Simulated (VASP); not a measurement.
# Cr (Im-3m) in VASP: relaxation of cell and atoms with PBEsol

Aim: the relaxation of cell and atoms of Cr with PBEsol.

All numbers are computed with VASP 6.6.1; they aren't measurements. Logs are shortened: lines on timing, memory, paths and dates and some standing lists are left out, and cuts for length are marked.

## (1) The cell of the first run

Symmetry: Im-3m, No. 229, cubic system. Conventional cell: a = 2.840 Å, b = 2.840 Å, c = 2.840 Å, α = 90.00°, β = 90.00°, γ = 90.00°. Within 3.2 Å of Cr (site symmetry m-3m) lie 14 Cr at 2.46 to 2.84 Å.

## (2) Relaxation of cell and atoms, PBEsol

INCAR

```
SYSTEM = Cr
PREC = Accurate
ENCUT = 600
EDIFF = 1E-6
ISMEAR = 0
SIGMA = 0.1
LREAL = .False.
LASPH = .True.
NELM = 60
ALGO = Normal
ISIF = 3
LWAVE = .False.
LCHARG = .False.
GGA = PS
IBRION = 2
NSW = 80
EDIFFG = -0.01
```

KPOINTS

```
regular mesh
0
Gamma
  20 20 20
  0 0 0
```

POSCAR

```
Cr
1.0
   -1.4199682872      1.4199682872      1.4199682872
    1.4199682872     -1.4199682872      1.4199682872
    1.4199682872      1.4199682872     -1.4199682872
Cr
1
Direct
    0.0000000000      0.0000000000      0.0000000000
```

Potentials or basis: VASP PAW PBE potentials, release 64 (Cr_pv).

Started as:

```
> cat potpaw_PBE.64/Cr_pv/POTCAR > POTCAR
> mpirun -np 1 vasp_std > vasp.out
```

OUTCAR:

```text
SYSTEM = Cr
   PREC = Accurate
   ENCUT = 600
   EDIFF = 1E-6
   ISMEAR = 0
   LREAL = .False.
   LASPH = .True.
   NELM = 60
   ISIF = 3
   GGA = PS
   IBRION = 2
   NSW = 80
   EDIFFG = -0.01

 ion  position               nearest neighbor table
   1  0.000  0.000  0.000-

  LATTYP: Found a body centered cubic cell.
 ALAT       =     2.8399365744

  Lattice vectors:

 A1 = (  -1.4199682872,   1.4199682872,   1.4199682872)
 A2 = (   1.4199682872,  -1.4199682872,   1.4199682872)
 A3 = (   1.4199682872,   1.4199682872,  -1.4199682872)

Analysis of symmetry for initial positions (statically):
=====================================================================
 Subroutine PRICEL returns:
 Original cell was already a primitive cell.

 Routine SETGRP: Setting up the symmetry group for a
 body centered cubic supercell.

 Subroutine GETGRP returns: Found 48 space group operations
 (whereof 48 operations were pure point group operations)
 out of a pool of 48 trial point group operations.

The static configuration has the point symmetry O_h .

Analysis of symmetry for dynamics (positions and initial velocities):
=====================================================================
 Subroutine PRICEL returns:
 Original cell was already a primitive cell.

 Routine SETGRP: Setting up the symmetry group for a
 body centered cubic supercell.

 Subroutine GETGRP returns: Found 48 space group operations
 (whereof 48 operations were pure point group operations)
 out of a pool of 48 trial point group operations.

The dynamic configuration has the point symmetry O_h .

 Subroutine INISYM returns: Found 48 space group operations
 (whereof 48 operations are pure point group operations),
 and found     1 'primitive' translations

----------------------------------------------------------------------------------------

                                     Primitive cell

  volume of cell :      11.4524

  direct lattice vectors                    reciprocal lattice vectors
    -1.419968287  1.419968287  1.419968287     0.000000000  0.352120540  0.352120540
     1.419968287 -1.419968287  1.419968287     0.352120540  0.000000000  0.352120540
     1.419968287  1.419968287 -1.419968287     0.352120540  0.352120540  0.000000000

  length of vectors
     2.459457219  2.459457219  2.459457219     0.497973643  0.497973643  0.497973643

  position of ions in fractional coordinates (direct lattice)
     0.000000000  0.000000000  0.000000000

  ion indices of the primitive-cell ions
   primitive index   ion index
                 1           1

----------------------------------------------------------------------------------------

 KPOINTS: regular mesh

Automatic generation of k-mesh.
 Grid dimensions read from file:
 generate k-points for:   20   20   20

 Generating k-lattice:

  Cartesian coordinates                     Fractional coordinates (reciprocal lattice)
     0.000000000  0.017606027  0.017606027     0.050000000  0.000000000  0.000000000
     0.017606027  0.000000000  0.017606027     0.000000000  0.050000000  0.000000000
     0.017606027  0.017606027  0.000000000     0.000000000  0.000000000  0.050000000

  Length of vectors
     0.024898682  0.024898682  0.024898682

  Shift w.r.t. Gamma in fractional coordinates (k-lattice)
     0.000000000  0.000000000  0.000000000

 Subroutine IBZKPT returns following result:
 ===========================================

 Found    256 irreducible k-points:

 Following reciprocal coordinates:
            Coordinates               Weight
  0.000000  0.000000  0.000000      1.000000
  0.050000  0.000000  0.000000     12.000000
  0.100000  0.000000  0.000000     12.000000
  0.150000  0.000000  0.000000     12.000000
  0.200000  0.000000  0.000000     12.000000
  0.250000  0.000000  0.000000     12.000000
[... 16 lines left out ...]
  0.200000  0.100000  0.000000     48.000000
  0.250000  0.100000  0.000000     48.000000
 [... further k-points ...]
   k-points           NKPTS =    256   k-points in BZ     NKDIM =    256   number of bands    NBANDS=     10
   number of dos      NEDOS =    301   number of ions     NIONS =      1
   total plane-waves  NPLWV =   8000
   dimension x,y,z NGX =    20 NGY =   20 NGZ =   20
   dimension x,y,z NGXF=    40 NGYF=   40 NGZF=   40
   ions per type =               1
   NGX,Y,Z   is equivalent  to a cutoff of  13.52, 13.52, 13.52 a.u.
   NGXF,Y,Z  is equivalent  to a cutoff of  27.04, 27.04, 27.04 a.u.
 SYSTEM =  Cr
   PREC   = accura    normal or accurate (medium, high low for compatibility)
   ISTART =      0    job   : 0-new  1-cont  2-samecut
   ICHARG =      2    charge: 1-file 2-atom 10-const
   ISPIN  =      1    spin polarized calculation?
   LNONCOLLINEAR =      F non collinear calculations
   LSORBIT =      F    spin-orbit coupling
   LASPH  =      T    aspherical Exc in radial PAW
   ENCUT  =  600.0 eV  44.10 Ry    6.64 a.u.   4.91  4.91  4.91*2*pi/ulx,y,z
   NELM   =     60;   NELMIN=  2; NELMDL= -5     # of ELM steps
   EDIFF  = 0.1E-05   stopping-criterion for ELM
   LREAL  =      F    real-space projection
   EDIFFG = -.1E-01   stopping-criterion for IOM
   NSW    =     80    number of steps for IOM
   IBRION =      2    ionic relax: 0-MD 1-quasi-New 2-CG
   NFREE  =      1    steps in history (QN), initial steepest desc. (CG)
   ISIF   =      3    stress and relaxation
   ISYM   =      2    0-nonsym 1-usesym 2-fastsym
   POTIM  = 0.5000    time-step for ionic-motion
   TEBEG  =    0.0;   TEEND  =   0.0 temperature during run
   PSTRESS=    0.0 pullay stress
   NELECT =      12.0000    total number of electrons
   NUPDOWN=      -1.0000    fix difference up-down
   EMIN   =  10.00;   EMAX   =-10.00  energy-range for DOS
   EFERMI =   0.00;   METHOD = LEGACY
   ISMEAR =     0;   SIGMA  =   0.10  broadening in eV -4-tet -1-fermi 0-gaus
   EFERMI_NEDOS =   21; number of points for ismear=-14 and -15
   IALGO  =     38    algorithm
   IMIX   =      4    mixing-type and parameters
     AMIX     =   0.40;   BMIX     =  1.00
     AMIX_MAG =   1.60;   BMIX_MAG =  1.00
  volume/ion in A,a.u.               =      11.45        77.28
  Fermi-wavevector in a.u.,A,eV,Ry     =   1.662787  3.142212 37.618209  2.764860
  Thomas-Fermi vector in A             =   2.749617
   LORBIT       =      0    0 simple, 1 ext, 2 COOP (PROOUT), +10 PAW based schemes
   GGA     = PS    functional components
   LHFCALC =     F    Hartree Fock is set to
   AEXX    =    0.0000 exact exchange contribution
   IVDW    =     0    specifies the selected vdW correction
   LEPSILON=     F    determine dielectric tensor
   LRPA    =     F    only Hartree local field effects (RPA)
 conjugate gradient relaxation of ions
 non-spin polarized calculation
 Gauss-broadening in eV      SIGMA  =   0.10
  energy-cutoff  :      600.00
  volume of cell :       11.45
 maximum number of plane-waves:       398
   NGX =  9   NGY =  9   NGZ =  9

--------------------------------------- Ionic step        1  -------------------------------------------

 number of electron      11.9999998 magnetization

 Free energy of the ion-electron system (eV)
  ---------------------------------------------------
  ext. energy  EPLUGINS =         0.00000000
  ---------------------------------------------------
  free energy    TOTEN  =       -10.23731598 eV

  energy without entropy =      -10.23392067  energy(sigma->0) =      -10.23561833

------------------------ aborting loop because EDIFF is reached ----------------------------------------

  FORCE on cell =-STRESS in cart. coord.  units (eV):
  Direction    XX          YY          ZZ          XY          YZ          ZX
  --------------------------------------------------------------------------------------
  -------------------------------------------------------------------------------------
  Total       -0.5624806     -0.5624806     -0.5624806      0.0000000     -0.0000000      0.0000000
  in kB      -78.6904857    -78.6904857    -78.6904857      0.0000000     -0.0000000      0.0000000
  external PRESSURE =     -78.6904857 kB  Pullay stress =       0.0000000 kB
[... 90 lines left out ...]
  energy  without entropy=      -10.2425178152  energy(sigma->0) =      -10.24414128

--------------------------------------- Ionic step        4  -------------------------------------------

 number of electron      12.0000008 magnetization

 Free energy of the ion-electron system (eV)
  ---------------------------------------------------
  ext. energy  EPLUGINS =         0.00000000
  ---------------------------------------------------
  free energy    TOTEN  =       -10.24576679 eV

  energy without entropy =      -10.24252241  energy(sigma->0) =      -10.24414460

 E-fermi :  11.3966     XC(G=0): -14.0603

 val. band max:       11.3924765624   @ k =   0.1000   0.0500   0.0500
 cond. band min:      11.4153196731   @ k =   0.4500   0.1000   0.0000
 fundamental gap:      0.0228431108
 Fermi energy:        11.3965518102

 k-point     1 :       0.0000    0.0000    0.0000
  band No.  band energies     occupation
      1     -31.1478      2.00000
      2     -31.1478      2.00000
      3     -31.1478      2.00000
      4       3.3590      2.00000
      5      10.4189      2.00000
      6      10.4189      2.00000
      7      10.4189      2.00000
      8      12.5494      0.00000
      9      12.5494      0.00000
     10      18.4893      0.00000
[... 287 lines left out ...]
 k-point    24 :       0.2500    0.1000    0.0000
  band No.  band energies     occupation
      1     -31.8548      2.00000
      2     -31.3743      2.00000
      3     -31.1880      2.00000
      4       6.5990      2.00000
      5       9.3054      2.00000
      6       9.8743      2.00000
      7      12.1648      0.00000
      8      12.8563      0.00000
      9      13.2467      0.00000
     10      18.4889      0.00000

 [... further k-points ...]
[... 5 lines left out ...]
  --------------------------------------------------------------------------------------
  -------------------------------------------------------------------------------------
  Total       -0.0007159     -0.0007159     -0.0007159      0.0000000     -0.0000000      0.0000000
  in kB       -0.1031812     -0.1031812     -0.1031812      0.0000000     -0.0000000      0.0000000
  external PRESSURE =      -0.1031812 kB  Pullay stress =       0.0000000 kB
[... 16 lines left out ...]
  FREE ENERGIE OF THE ION-ELECTRON SYSTEM (eV)
  ---------------------------------------------------
  free  energy   TOTEN  =       -10.2457667917 eV

  energy  without entropy=      -10.2425224129  energy(sigma->0) =      -10.24414460

 reached required accuracy - stopping structural energy minimisation
```

Run time: 1.7 min. Hardware: 1 thread of Intel Xeon 8259CL, shared host; peak memory 0.16 GiB.

Results:

| Quantity | Value |
| --- | --- |
| Free energy | -10.2458 eV |
| Relaxed volume | 11.12 Å³/atom |
| Relaxed cell | a = 2.435 Å, b = 2.435 Å, c = 2.435 Å, α = 109.47°, β = 109.47°, γ = 109.47° |
| Space group after relaxing (to 0.1 Å) | Im-3m (No. 229) |
| Energy gained by relaxing | 8.5 meV/atom |
| Ionic steps | 4 |
| Pressure after relaxing | 0.0 GPa |
| Band gap on the k mesh | zero (bands 6 and 7 overlap by 3.56 eV) |

Step by step:
| step | energy change (eV) | largest force (eV/Å) | pressure (GPa) | volume (Å³) |
| --- | --- | --- | --- | --- |
| 1 | 0.0000 | 0.0000 | -7.87 | 11.45 |
| 2 | 0.0203 | 0.0000 | 16.86 | 10.55 |
| 3 | -0.0084 | 0.0000 | -0.17 | 11.12 |
| 4 | -0.0085 | 0.0000 | -0.01 | 11.12 |

Final structure:
```cif
data_structure
_symmetry_space_group_name_H-M 'P 1'
_symmetry_Int_Tables_number 1
_cell_length_a 2.4352
_cell_length_b 2.4352
_cell_length_c 2.4352
_cell_angle_alpha 109.471
_cell_angle_beta 109.471
_cell_angle_gamma 109.471
_cell_volume 11.12
loop_
_atom_site_label
_atom_site_type_symbol
_atom_site_fract_x
_atom_site_fract_y
_atom_site_fract_z
_atom_site_occupancy
Cr1 Cr 0.00000 0.00000 0.00000 1
```

Caveat: the PAW data sets were made with another functional, which shifts forces and pressure a little; the run has no spin polarisation. Spin polarisation is off, so any magnetic state and its effect on volume and gap are missing.

The gap in the log of VASP goes by the Fermi energy; the results here count the filled bands.